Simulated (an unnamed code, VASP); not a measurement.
# H in VASP and in the unnamed code

```
H
1.0
     9.00000    0.00000    0.00000
     0.00000    9.50000    0.00000
     0.00000    0.00000   10.00000
H
2
Direct
  0.50000 0.50000 0.46209
  0.50000 0.50000 0.53791
```

Alike in both runs: functional PBEsol; k mesh 1 × 1 × 1; no spin polarisation.

The unnamed code relaxed the structure, and its values are those at the end. VASP's run is a single point on that final structure, the one shown.

```csv
,VASP,unnamed code
version,VASP 6.6.1,unnamed code
potentials or method,"VASP PAW PBE potentials, release 64 (H), cutoff 400 eV","plane waves, PAW"
occupations,"methfessel-paxton of order 1, width 0.02 eV","cold, width 0.02 eV"
valence electrons in the cell,2,2
```

```csv
,VASP,unnamed code,unnamed code less VASP
rms of the force components (eV/Å),0.018,0.000,-0.0173
```

VASP's potentials were made for PBE, not for PBEsol. The unnamed code's warnings: stress scf threshold loose.
